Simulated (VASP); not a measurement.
# GaN (Fm-3m) in VASP: single point with LDA

Aim: the single point of GaN with LDA.

Program: VASP 6.6.1. These are calculated values, not measurements. Logs are shortened: lines on timing, memory, paths and dates and some standing lists are left out, and cuts for length are marked.

### Step 1. The cell of the first run

It takes space group Fm-3m (No. 225, cubic). The conventional cell has a = 4.182 Å, b = 4.182 Å, c = 4.182 Å, α = 90.00°, β = 90.00°, γ = 90.00°. Within 2.8 Å of Ga (site symmetry m-3m) lie 6 N at 2.09 Å. Within 2.8 Å of N (site symmetry m-3m) lie 6 Ga at 2.09 Å.

### Step 2. Single point, LDA

File INCAR:

```
PREC     = Accurate       # precision mode
ENCUT    = 1330           # plane-wave cutoff, eV
EDIFF    = 1E-6           # SCF threshold, eV
ISMEAR   = 0              # smearing method
SIGMA    = 0.1            # smearing width, eV
LREAL    = F              # projectors in reciprocal space
LASPH    = T              # aspherical terms in the spheres
NELM     = 120            # most SCF steps
ALGO     = Normal         # electronic algorithm
ISIF     = 2              # what is computed and relaxed
LWAVE    = F              # write WAVECAR
LCHARG   = T              # write CHGCAR
GGA      = CA             # functional
LELF     = T              # ELF
LVHAR    = T            
NBANDS   = 16             # bands
GGA_COMPAT= F
```

File KPOINTS:

```
Automatic mesh
0
Gamma
  8 8 8
```

File POSCAR:

```
GaN
1.0
    0.0000000000      2.0910323418      2.0910323418
    2.0910323418      0.0000000000      2.0910323418
    2.0910323418      2.0910323418      0.0000000000
Ga N
1 1
Direct
    0.0000000000      0.0000000000      0.0000000000
    0.5000000000      0.5000000000      0.5000000000
```

Potentials or basis: VASP PAW LDA potentials, release 64 (Ga_d, N_h).

On the command line:

```
> cat potpaw_LDA.64/Ga_d/POTCAR potpaw_LDA.64/N_h/POTCAR > POTCAR
> mpirun -np 1 vasp_std > vasp.out
```

OUTCAR:

```text
PREC = Accurate
   ENCUT = 1330
   EDIFF = 1E-6
   ISMEAR = 0
   LREAL = F
   LASPH = T
   NELM = 120
   ISIF = 2
   GGA = CA

 ion  position               nearest neighbor table
   1  0.000  0.000  0.000-   2 2.09   2 2.09   2 2.09   2 2.09   2 2.09   2 2.09
   2  0.500  0.500  0.500-   1 2.09   1 2.09   1 2.09   1 2.09   1 2.09   1 2.09

  LATTYP: Found a face centered cubic cell.
 ALAT       =     4.1820646836

  Lattice vectors:

 A1 = (   0.0000000000,   2.0910323418,   2.0910323418)
 A2 = (   2.0910323418,   0.0000000000,   2.0910323418)
 A3 = (   2.0910323418,   2.0910323418,   0.0000000000)

Analysis of symmetry for initial positions (statically):
=====================================================================
 Subroutine PRICEL returns:
 Original cell was already a primitive cell.

 Routine SETGRP: Setting up the symmetry group for a
 face centered cubic supercell.

 Subroutine GETGRP returns: Found 48 space group operations
 (whereof 48 operations were pure point group operations)
 out of a pool of 48 trial point group operations.

The static configuration has the point symmetry O_h .

Analysis of symmetry for dynamics (positions and initial velocities):
=====================================================================
 Subroutine PRICEL returns:
 Original cell was already a primitive cell.

 Routine SETGRP: Setting up the symmetry group for a
 face centered cubic supercell.

 Subroutine GETGRP returns: Found 48 space group operations
 (whereof 48 operations were pure point group operations)
 out of a pool of 48 trial point group operations.

The dynamic configuration has the point symmetry O_h .

 Subroutine INISYM returns: Found 48 space group operations
 (whereof 48 operations are pure point group operations),
 and found     1 'primitive' translations

----------------------------------------------------------------------------------------

                                     Primitive cell

  volume of cell :      18.2857

  direct lattice vectors                    reciprocal lattice vectors
     0.000000000  2.091032342  2.091032342    -0.239116340  0.239116340  0.239116340
     2.091032342  0.000000000  2.091032342     0.239116340 -0.239116340  0.239116340
     2.091032342  2.091032342  0.000000000     0.239116340  0.239116340 -0.239116340

[... 80 lines left out ...]
   LASPH  =      T    aspherical Exc in radial PAW
   ENCUT  = 1330.0 eV  97.75 Ry    9.89 a.u.   8.79  8.79  8.79*2*pi/ulx,y,z
   NELM   =    120;   NELMIN=  2; NELMDL= -5     # of ELM steps
   EDIFF  = 0.1E-05   stopping-criterion for ELM
   LREAL  =      F    real-space projection
   EDIFFG = 0.1E-04   stopping-criterion for IOM
   NSW    =      0    number of steps for IOM
   IBRION =     -1    ionic relax: 0-MD 1-quasi-New 2-CG
   NFREE  =      0    steps in history (QN), initial steepest desc. (CG)
   ISIF   =      2    stress and relaxation
   ISYM   =      2    0-nonsym 1-usesym 2-fastsym
   POTIM  = 0.5000    time-step for ionic-motion
   TEBEG  =    0.0;   TEEND  =   0.0 temperature during run
   PSTRESS=    0.0 pullay stress
   NELECT =      18.0000    total number of electrons
   NUPDOWN=      -1.0000    fix difference up-down
   EMIN   =  10.00;   EMAX   =-10.00  energy-range for DOS
   EFERMI =   0.00;   METHOD = LEGACY
   ISMEAR =     0;   SIGMA  =   0.10  broadening in eV -4-tet -1-fermi 0-gaus
   EFERMI_NEDOS =   21; number of points for ismear=-14 and -15
   IALGO  =     38    algorithm
   IMIX   =      4    mixing-type and parameters
     AMIX     =   0.40;   BMIX     =  1.00
     AMIX_MAG =   1.60;   BMIX_MAG =  1.00
  volume/ion in A,a.u.               =       9.14        61.70
  Fermi-wavevector in a.u.,A,eV,Ry     =   1.628527  3.077469 36.084006  2.652100
  Thomas-Fermi vector in A             =   2.721143
   LORBIT       =      0    0 simple, 1 ext, 2 COOP (PROOUT), +10 PAW based schemes
   GGA     = CA    functional components
   LHFCALC =     F    Hartree Fock is set to
   AEXX    =    0.0000 exact exchange contribution
   IVDW    =     0    specifies the selected vdW correction
   LEPSILON=     F    determine dielectric tensor
   LRPA    =     F    only Hartree local field effects (RPA)
 non-spin polarized calculation
 Gauss-broadening in eV      SIGMA  =   0.10
  energy-cutoff  :     1330.00
  volume of cell :       18.29
 maximum number of plane-waves:      2044
   NGX = 17   NGY = 17   NGZ = 17

 number of electron      17.9999999 magnetization

 Free energy of the ion-electron system (eV)
  ---------------------------------------------------
  ext. energy  EPLUGINS =         0.00000000
  ---------------------------------------------------
  free energy    TOTEN  =       -13.08412180 eV

  energy without entropy =      -13.08412172  energy(sigma->0) =      -13.08412176

 E-fermi :   8.7916     XC(G=0): -13.6808

 val. band max:        8.4586237724   @ k =  -0.2500   0.1250   0.0000
 cond. band min:       9.0932236066   @ k =   0.5000   0.5000   0.0000
 fundamental gap:      0.6345998342
 Fermi energy:         8.7915900044

 k-point     1 :       0.0000    0.0000    0.0000
  band No.  band energies     occupation
      1      -9.0500      2.00000
      2      -5.6181      2.00000
      3      -5.6181      2.00000
      4      -5.6181      2.00000
      5      -5.5120      2.00000
      6      -5.5120      2.00000
[... 433 lines left out ...]
      3      -5.6553      2.00000
      4      -5.5661      2.00000
      5      -5.3628      2.00000
      6      -3.9136      2.00000
[... 8 lines left out ...]
     15      27.6994      0.00000
     16      32.3901      0.00000

 [... further k-points ...]

------------------------ aborting loop because EDIFF is reached ----------------------------------------

  FORCE on cell =-STRESS in cart. coord.  units (eV):
  Direction    XX          YY          ZZ          XY          YZ          ZX
  --------------------------------------------------------------------------------------
  -------------------------------------------------------------------------------------
  Total        0.1236940      0.1236940      0.1236940     -0.0000000     -0.0000000     -0.0000000
  in kB       10.8379441     10.8379441     10.8379441     -0.0000000     -0.0000000     -0.0000000
  external PRESSURE =      10.8379441 kB  Pullay stress =       0.0000000 kB

 VOLUME and BASIS-vectors are now :
 -----------------------------------------------------------------------------
  energy-cutoff  :     1330.00
  volume of cell :       18.29
      direct lattice vectors                 reciprocal lattice vectors
     0.000000000  2.091032342  2.091032342    -0.239116340  0.239116340  0.239116340
     2.091032342  0.000000000  2.091032342     0.239116340 -0.239116340  0.239116340
     2.091032342  2.091032342  0.000000000     0.239116340  0.239116340 -0.239116340

 POSITION                                       TOTAL-FORCE (eV/Angst)
 -----------------------------------------------------------------------------------
      0.00000      0.00000      0.00000         0.000000     -0.000000      0.000000
      2.09103      2.09103      2.09103        -0.000000      0.000000     -0.000000
 -----------------------------------------------------------------------------------
    total drift:                                0.000000      0.000000      0.000000

  FREE ENERGIE OF THE ION-ELECTRON SYSTEM (eV)
  ---------------------------------------------------
  free  energy   TOTEN  =       -13.0841218009 eV

  energy  without entropy=      -13.0841217234  energy(sigma->0) =      -13.08412176
```

stdout:

```text
POSCAR found type information on POSCAR GaN
 POSCAR found :  2 types and       2 ions
 scaLAPACK will be used
 LDA part: xc-table for (Slater(with rela. corr.)+CA(PZ))
 , standard interpolation
 POSCAR, INCAR and KPOINTS ok, starting setup
 FFT: planning ... GRIDC
 FFT: planning ... GRID_SOFT
 FFT: planning ... GRID
 WAVECAR not read
 entering main loop
```

Run time: 31 s. Hardware: 1 thread of Intel Xeon Platinum 8375C at 2.90GHz (Ice Lake), shared host; peak memory 0.2 GiB.

Results:

```yaml
Free_energy: -13.0841 eV
Pressure: 1.1 GPa
Band_gap_on_the_k_mesh: 0.63 eV (least direct gap 3.24 eV)
```

A k mesh can miss the band edges.
